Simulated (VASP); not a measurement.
Write the native input for VASP 6.6.1 that does the following.

- Task: relaxation of cell and atoms
- Functional: r2SCAN
- Potentials or basis: VASP PAW PBE potentials, release 64 (Cr_pv, Se, Te)
- Cutoff: 550 eV
- k mesh: 12 × 12 × 1
- Occupations: fermi-dirac, width 0.02 eV
- Spin: no spin polarisation
- Dipole correction: yes
- Further INCAR settings: ALGO = Normal; EDIFF = 1e-07; IBRION = 2; EDIFFG = -0.005; NSW = 80; ISIF = 3

System: CrTeSe, a slab with vacuum.

```xyz
3
Lattice="3.3512 0.0000 0.0000 -1.6756 2.9022 0.0000 0.0000 0.0000 30.7528" Properties=species:S:1:pos:R:3 pbc="T T T"
Cr    0.0000    1.9348    9.0888
Se    1.6756    0.9674   10.5943
Te    1.6756    0.9674    7.3169
```

One way to write it, as run:

POSCAR

```
CrTeSe
1.0
    3.3512119266      0.0000000000      0.0000000000
   -1.6756059633      2.9022346619      0.0000000000
    0.0000000000      0.0000000000     30.7528300408
Cr Se Te
1 1 1
Direct
    0.3333333333      0.6666666667      0.2955435602
    0.6666666667      0.3333333333      0.3444987368
    0.6666666667      0.3333333333      0.2379256807
```

INCAR.step1

```
SYSTEM = CrTeSe
  PREC = Accurate
  ENCUT = 550
  ISMEAR = -1
  SIGMA = 0.02
  LREAL = .False.
  LASPH = .True.
  NELM = 120
  LDIPOL = .True.
  IDIPOL = 3
  DIPOL = 0.5 0.5 0.293
  GGA = PE
  ALGO = Normal
  EDIFF = 1E-5
  LWAVE = .True.
  LCHARG = .False.
  GGA_COMPAT = .False.
  IBRION = 2
  ISIF = 3
  EDIFFG = -0.005
  NELMIN = 4
  NSW = 100
  NELMDL = -8
  LATTICE_CONSTRAINTS = .TRUE. .TRUE. .FALSE.
```

INCAR.step2

```
SYSTEM = CrTeSe
  PREC = Accurate
  ENCUT = 550
  EDIFF = 1E-7
  ISMEAR = -1
  SIGMA = 0.02
  LREAL = .False.
  LASPH = .True.
  NELM = 120
  ALGO = Normal
  ISIF = 3
  LWAVE = .False.
  LCHARG = .False.
  LDIPOL = .True.
  IDIPOL = 3
  DIPOL = 0.5 0.5 0.293
  METAGGA = R2SCAN
  LMIXTAU = .True.
  IBRION = 2
  NSW = 80
  EDIFFG = -0.005
  ISTART = 1
  GGA_COMPAT = .False.
  NELMIN = 4
  LATTICE_CONSTRAINTS = .TRUE. .TRUE. .FALSE.
```

KPOINTS

```
regular mesh
0
Gamma
  12 12 1
  0 0 0
```

Potentials or basis: VASP PAW PBE potentials, release 64 (Cr_pv, Se, Te).

Launch:

```sh
$ cat potpaw_PBE.64/Cr_pv/POTCAR potpaw_PBE.64/Se/POTCAR potpaw_PBE.64/Te/POTCAR > POTCAR
$ cp INCAR.step1 INCAR
$ mpirun -np 1 vasp_std > vasp.out
$ cp INCAR.step2 INCAR
$ mpirun -np 1 vasp_std > vasp.out
```

Results of the run:

```json
{"Relaxed cell": "a = 3.352 Å, b = 3.352 Å, c = 30.753 Å, α = 90.00°, β = 90.00°, γ = 120.00°", "Space group after relaxing (to 0.1 Å)": "P3m1 (No. 156)", "Energy gained by relaxing": "1.8 meV/atom", "Ionic steps": "8", "Largest force after relaxing": "0.005 eV/Å", "Band gap on the k mesh": "0.59 eV (least direct gap 0.66 eV)"}
```

Caveat: the relaxation moved the vacuum too, so the length across it says nothing of the material; the PAW data sets were made with another functional, which shifts forces and pressure a little; spin-orbit coupling is left out, which moves the levels of the heavy elements.

Run time: 73 min on 1 thread of Intel(R) Xeon(R) 6975P-C (Granite Rapids), with other jobs on the host, peak memory 0.65 GiB.
